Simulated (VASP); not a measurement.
Set up this calculation in VASP 6.6.1, as the native input.

```yaml
Task: relaxation of cell and atoms
Functional: PBE
Potentials_or_basis: VASP PAW PBE potentials, release 64 (Te, S, Au)
Cutoff: 500 eV
k_mesh: 3 × 3 × 3
Occupations: gaussian, width 0.15 eV
Spin: no spin polarisation
Dipole_correction: no
Further_INCAR_settings: ALGO = Normal; EDIFF = 1e-07; IBRION = 2; EDIFFG = -0.08; NSW = 36; ISIF = 3
```

The structure of TeAu2S3 lies in POSCAR:

```
TeAu2S3
1.0
   -3.3847578600      3.3847578600      3.5877396200
    3.3847578600     -3.3847578600      3.5877396200
    3.3847578600      3.3847578600     -3.5877396200
Te S Au
1 3 2
Direct
    0.0000000000      0.0000000000      0.0000000000
    0.7500000000      0.2500000000      0.5000000000
    0.2500000000      0.7500000000      0.5000000000
    0.5000000000      0.5000000000      0.0000000000
    0.5000000000      0.0000000000      0.5000000000
    0.0000000000      0.5000000000      0.5000000000
```

The cell was generated, and may not be a known phase.

One way to write it, as run:

INCAR

```
SYSTEM = TeAu2S3
PREC = Accurate
ENCUT = 500
EDIFF = 1E-7
ISMEAR = 0
SIGMA = 0.15
LREAL = .FALSE.
LASPH = .TRUE.
NELM = 120
ALGO = Normal
ISIF = 3
LWAVE = .FALSE.
LCHARG = .FALSE.
GGA = PE
IBRION = 2
NSW = 36
EDIFFG = -0.08
GGA_COMPAT = .FALSE.
NELMIN = 4
```

KPOINTS

```
Automatic mesh
0
G
  3 3 3
  0 0 0
```

Potentials or basis: VASP PAW PBE potentials, release 64 (Te, S, Au).

Command:

```console
$ cat potpaw_PBE.64/Te/POTCAR potpaw_PBE.64/S/POTCAR potpaw_PBE.64/Au/POTCAR > POTCAR
$ mpirun -np 1 vasp_std > vasp.out
```

It gave:

```yaml
Relaxed_volume: 23.93 Å³/atom
Relaxed_cell: a = 6.193 Å, b = 6.193 Å, c = 6.193 Å, α = 127.92°, β = 127.92°, γ = 76.75°
Space_group_after_relaxing_to_0.1_Å: I4/mmm (No. 139)
Pressure_after_relaxing: 0.0 GPa
Band_gap_on_the_k_mesh: zero (bands 23 and 24 overlap by 0.97 eV)
```

Caveat: the k points lie up to 0.44 Å⁻¹ apart in the final cell, too coarse for converged energies and pressures of a metal; spin-orbit coupling is left out, which moves the levels of the heavy elements.

Wall time 11 min on 1 thread of Intel Xeon 8481C, on a shared host, peak memory 0.36 GiB.
